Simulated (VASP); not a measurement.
# Ge2Pt3 (P4/mbm) in VASP: single point with PBE

Aim: the single point of Ge2Pt3 with PBE.

Everything below comes from runs of VASP 6.6.1. Logs are shortened: lines on timing, memory, paths and dates and some standing lists are left out, and cuts for length are marked.

**1. The cell of the first run**

Symmetry: P4/mbm, No. 127, tetragonal system. Conventional cell: a = 7.086 Å, b = 7.086 Å, c = 3.205 Å, α = 90.00°, β = 90.00°, γ = 90.00°. Within 3.4 Å of Ge (site symmetry m2m) lie 8 Pt at 2.60 to 2.68 Å and 3 Ge at 3.13 to 3.21 Å. Within 3.4 Å of Pt (site symmetry m2m) lie 6 Ge at 2.60 to 2.64 Å and 7 Pt at 2.81 to 3.21 Å. Within 3.5 Å of Pt (site symmetry 4/m) lie 4 Ge at 2.68 Å and 10 Pt at 3.17 to 3.21 Å.

**2. Single point, PBE**

INCAR reads:

```
SYSTEM = Ge2Pt3
PREC     = Accurate       ! precision mode
ENCUT    = 500            ! plane-wave cutoff, eV
EDIFF    = 1E-6           ! SCF threshold, eV
ISMEAR   = 0              ! smearing method
SIGMA    = 0.2            ! smearing width, eV
LREAL    = .FALSE.        ! projectors in reciprocal space
LASPH    = .TRUE.         ! aspherical terms in the spheres
NELM     = 120            ! most SCF steps
ALGO     = Normal         ! electronic algorithm
ISIF     = 2              ! what is computed and relaxed
LWAVE    = .FALSE.        ! write WAVECAR
LCHARG   = .FALSE.        ! write CHGCAR
GGA      = PE             ! functional
NBANDS   = 69             ! bands
GGA_COMPAT= .FALSE.
```

KPOINTS reads:

```
regular mesh
0
G
  3 3 5
  0 0 0
```

POSCAR reads:

```
Ge2Pt3
1.0
    7.0860449574      0.0000000000      0.0000000000
    0.0000000000      7.0860449574      0.0000000000
    0.0000000000      0.0000000000      3.2052847233
Ge Pt
4 6
Direct
    0.3440166838      0.8440166838      0.0000000000
    0.6559833162      0.1559833162      0.0000000000
    0.1559833162      0.3440166838      0.0000000000
    0.8440166838      0.6559833162      0.0000000000
    0.8599159674      0.3599159674      0.5000000000
    0.1400840326      0.6400840326      0.5000000000
    0.3599159674      0.1400840326      0.5000000000
    0.6400840326      0.8599159674      0.5000000000
    0.5000000000      0.5000000000      0.0000000000
    0.0000000000      0.0000000000      0.0000000000
```

Potentials or basis: VASP PAW PBE potentials, release 64 (Ge_d, Pt).

Command:

```console
cat potpaw_PBE.64/Ge_d/POTCAR potpaw_PBE.64/Pt/POTCAR > POTCAR
mpirun -np 1 vasp_std > vasp.out
```

OUTCAR:

```text
SYSTEM = Ge2Pt3
   PREC = Accurate
   ENCUT = 500
   EDIFF = 1E-6
   ISMEAR = 0
   LREAL = .FALSE.
   LASPH = .TRUE.
   NELM = 120
   ISIF = 2
   GGA = PE

 ion  position               nearest neighbor table
   1  0.344  0.844  0.000-   6 2.60   6 2.60   8 2.64   7 2.64   7 2.64   8 2.64  10 2.68   9 2.68

   2  0.656  0.156  0.000-   5 2.60   5 2.60   8 2.64   7 2.64   7 2.64   8 2.64  10 2.68   9 2.68

   3  0.156  0.344  0.000-   7 2.60   7 2.60   5 2.64   5 2.64   6 2.64   6 2.64  10 2.68   9 2.68

   4  0.844  0.656  0.000-   8 2.60   8 2.60   5 2.64   5 2.64   6 2.64   6 2.64  10 2.68   9 2.68

   5  0.860  0.360  0.500-   2 2.60   2 2.60   4 2.64   3 2.64   3 2.64   4 2.64   6 2.81  10 3.17
                             9 3.17   9 3.17  10 3.17
   6  0.140  0.640  0.500-   1 2.60   1 2.60   4 2.64   3 2.64   3 2.64   4 2.64   5 2.81  10 3.17
                             9 3.17   9 3.17  10 3.17
   7  0.360  0.140  0.500-   3 2.60   3 2.60   1 2.64   1 2.64   2 2.64   2 2.64   8 2.81  10 3.17
                             9 3.17   9 3.17  10 3.17
   8  0.640  0.860  0.500-   4 2.60   4 2.60   1 2.64   1 2.64   2 2.64   2 2.64   7 2.81  10 3.17
                             9 3.17   9 3.17  10 3.17
   9  0.500  0.500  0.000-   1 2.68   2 2.68   3 2.68   4 2.68   5 3.17   6 3.17   7 3.17   8 3.17
                             5 3.17   6 3.17   7 3.17   8 3.17
  10  0.000  0.000  0.000-   1 2.68   2 2.68   3 2.68   4 2.68   5 3.17   6 3.17   7 3.17   8 3.17
                             5 3.17   6 3.17   7 3.17   8 3.17

  LATTYP: Found a simple tetragonal cell.
 ALAT       =     7.0860449574
 C/A-ratio  =     0.4523376217

  Lattice vectors:

 A1 = (   7.0860449574,   0.0000000000,   0.0000000000)
 A2 = (   0.0000000000,   7.0860449574,   0.0000000000)
 A3 = (   0.0000000000,   0.0000000000,   3.2052847233)

Analysis of symmetry for initial positions (statically):
=====================================================================
 Subroutine PRICEL returns:
 Original cell was already a primitive cell.

 Routine SETGRP: Setting up the symmetry group for a
 simple tetragonal supercell.

 Subroutine GETGRP returns: Found 16 space group operations
 (whereof  8 operations were pure point group operations)
 out of a pool of 16 trial point group operations.

The static configuration has the point symmetry C_4h.
 The point group associated with its full space group is D_4h.
[... 119 lines left out ...]
   NFREE  =      0    steps in history (QN), initial steepest desc. (CG)
   ISIF   =      2    stress and relaxation
   ISYM   =      2    0-nonsym 1-usesym 2-fastsym
   POTIM  = 0.5000    time-step for ionic-motion
   TEBEG  =    0.0;   TEEND  =   0.0 temperature during run
   PSTRESS=    0.0 pullay stress
   NELECT =     116.0000    total number of electrons
   NUPDOWN=      -1.0000    fix difference up-down
   EMIN   =  10.00;   EMAX   =-10.00  energy-range for DOS
   EFERMI =   0.00;   METHOD = LEGACY
   ISMEAR =     0;   SIGMA  =   0.20  broadening in eV -4-tet -1-fermi 0-gaus
   EFERMI_NEDOS =   21; number of points for ismear=-14 and -15
   IALGO  =     38    algorithm
   IMIX   =      4    mixing-type and parameters
     AMIX     =   0.40;   BMIX     =  1.00
     AMIX_MAG =   1.60;   BMIX_MAG =  1.00
  volume/ion in A,a.u.               =      16.09       108.61
  Fermi-wavevector in a.u.,A,eV,Ry     =   1.467808  2.773756 29.313226  2.154461
  Thomas-Fermi vector in A             =   2.583382
   LORBIT       =      0    0 simple, 1 ext, 2 COOP (PROOUT), +10 PAW based schemes
   GGA     = PE    functional components
   LHFCALC =     F    Hartree Fock is set to
   AEXX    =    0.0000 exact exchange contribution
   IVDW    =     0    specifies the selected vdW correction
   LEPSILON=     F    determine dielectric tensor
   LRPA    =     F    only Hartree local field effects (RPA)
 non-spin polarized calculation
 Gauss-broadening in eV      SIGMA  =   0.20
  energy-cutoff  :      500.00
  volume of cell :      160.94
 maximum number of plane-waves:      4098
 NGX is ok and might be reduce to    54
   NGX = 25   NGY = 25   NGZ = 11

 number of electron     116.0000018 magnetization

 Free energy of the ion-electron system (eV)
  ---------------------------------------------------
  ext. energy  EPLUGINS =         0.00000000
  ---------------------------------------------------
  free energy    TOTEN  =       -56.31031561 eV

  energy without entropy =      -56.25049258  energy(sigma->0) =      -56.28040409

 E-fermi :   9.7816     XC(G=0): -12.6516

 val. band max:        9.7251284950   @ k =   0.3333   0.3333   0.4000
 cond. band min:       9.9235594262   @ k =   0.0000   0.0000   0.4000
 fundamental gap:      0.1984309313
 Fermi energy:         9.7815969313

 k-point     1 :       0.0000    0.0000    0.0000
  band No.  band energies     occupation
      1     -15.4439      2.00000
      2     -15.4363      2.00000
      3     -15.4306      2.00000
      4     -15.4279      2.00000
      5     -15.4279      2.00000
      6     -15.4201      2.00000
[... 637 lines left out ...]
     68      13.6025      0.00000
     69      14.2229      0.00000

------------------------ aborting loop because EDIFF is reached ----------------------------------------

  FORCE on cell =-STRESS in cart. coord.  units (eV):
  Direction    XX          YY          ZZ          XY          YZ          ZX
  --------------------------------------------------------------------------------------
  -------------------------------------------------------------------------------------
  Total        0.2020873      0.2020873      0.1395686      0.0000000      0.0000000     -0.0000000
  in kB        2.0117556      2.0117556      1.3893896      0.0000000      0.0000000     -0.0000000
  external PRESSURE =       1.8043003 kB  Pullay stress =       0.0000000 kB

 VOLUME and BASIS-vectors are now :
 -----------------------------------------------------------------------------
  energy-cutoff  :      500.00
  volume of cell :      160.94
      direct lattice vectors                 reciprocal lattice vectors
     7.086044957  0.000000000  0.000000000     0.141122446  0.000000000  0.000000000
     0.000000000  7.086044957  0.000000000     0.000000000  0.141122446  0.000000000
     0.000000000  0.000000000  3.205284723     0.000000000  0.000000000  0.311984765

 POSITION                                       TOTAL-FORCE (eV/Angst)
 -----------------------------------------------------------------------------------
      2.43772      5.98074      0.00000        -0.018293     -0.018293      0.000000
      4.64833      1.10530      0.00000         0.018293      0.018293      0.000000
      1.10530      2.43772      0.00000         0.018293     -0.018293      0.000000
      5.98074      4.64833      0.00000        -0.018293      0.018293     -0.000000
      6.09340      2.55038      1.60264        -0.026290     -0.026290      0.000000
      0.99264      4.53566      1.60264         0.026290      0.026290      0.000000
      2.55038      0.99264      1.60264        -0.026290      0.026290     -0.000000
      4.53566      6.09340      1.60264         0.026290     -0.026290      0.000000
      3.54302      3.54302      0.00000         0.000000     -0.000000      0.000000
      0.00000      0.00000      0.00000         0.000000     -0.000000      0.000000
 -----------------------------------------------------------------------------------
    total drift:                               -0.000000     -0.000000     -0.000000

  FREE ENERGIE OF THE ION-ELECTRON SYSTEM (eV)
  ---------------------------------------------------
  free  energy   TOTEN  =       -56.3103156060 eV

  energy  without entropy=      -56.2504925826  energy(sigma->0) =      -56.28040409
```

OSZICAR:

```text
N       E                     dE             d eps       ncg     rms          rms(c)
DAV:   1     0.162098808821E+04    0.16210E+04   -0.47329E+04  1711   0.395E+03
DAV:   2     0.262743993341E+03   -0.13582E+04   -0.13034E+04  1242   0.113E+03
DAV:   3    -0.301500894036E+02   -0.29289E+03   -0.27395E+03  1335   0.251E+02
DAV:   4    -0.573838979831E+02   -0.27234E+02   -0.26162E+02  1540   0.852E+01
DAV:   5    -0.582192716184E+02   -0.83537E+00   -0.83143E+00  1404   0.153E+01    0.236E+01
DAV:   6    -0.565188177833E+02    0.17005E+01   -0.69035E+00  1409   0.110E+01    0.120E+01
DAV:   7    -0.563766713519E+02    0.14215E+00   -0.59399E-01  1647   0.623E+00    0.578E+00
DAV:   8    -0.563571907096E+02    0.19481E-01   -0.44499E-01  1329   0.412E+00    0.199E+00
DAV:   9    -0.563104549699E+02    0.46736E-01   -0.10816E-01  1346   0.246E+00    0.313E-01
DAV:  10    -0.563106085349E+02   -0.15356E-03   -0.17694E-02  1590   0.780E-01    0.205E-01
DAV:  11    -0.563103135424E+02    0.29499E-03   -0.20096E-03  1664   0.373E-01    0.606E-02
DAV:  12    -0.563103117637E+02    0.17786E-05   -0.22651E-04  1432   0.163E-01    0.262E-02
DAV:  13    -0.563103150671E+02   -0.33033E-05   -0.15035E-05  1348   0.257E-02    0.578E-03
DAV:  14    -0.563103156060E+02   -0.53894E-06   -0.13019E-06   805   0.759E-03
   1 F= -.56310316E+02 E0= -.56280404E+02  d E =-.598230E-01
```

stdout:

```text
POSCAR found type information on POSCAR GePt
 POSCAR found :  2 types and      10 ions
 scaLAPACK will be used
 LDA part: xc-table for (Slater+PW92), standard interpolation
 POSCAR, INCAR and KPOINTS ok, starting setup
 FFT: planning ... GRIDC
 FFT: planning ... GRID_SOFT
 FFT: planning ... GRID
 WAVECAR not read
 entering main loop
```

Run time: 2 min. Hardware: 1 thread of Intel Xeon (Emerald Rapids), shared host; peak memory 0.28 GiB.

Results:

```yaml
Free_energy: -56.3103 eV
Pressure: 0.2 GPa
Largest_force: 0.037 eV/Å
Band_gap_on_the_k_mesh: zero (bands 58 and 59 overlap by 0.48 eV)
```

Forces in eV/Å, atoms in the order of the input:
```
Ge  -0.018 -0.018  0.000
Ge   0.018  0.018  0.000
Ge   0.018 -0.018  0.000
Ge  -0.018  0.018  0.000
Pt  -0.026 -0.026  0.000
Pt   0.026  0.026  0.000
Pt  -0.026  0.026  0.000
Pt   0.026 -0.026  0.000
Pt   0.000  0.000  0.000
Pt   0.000  0.000  0.000
```

Caveat: the k points lie up to 0.39 Å⁻¹ apart; spin-orbit coupling is left out, which moves the levels of the heavy elements.

The gap in the log of VASP goes by the Fermi energy; the results here count the filled bands.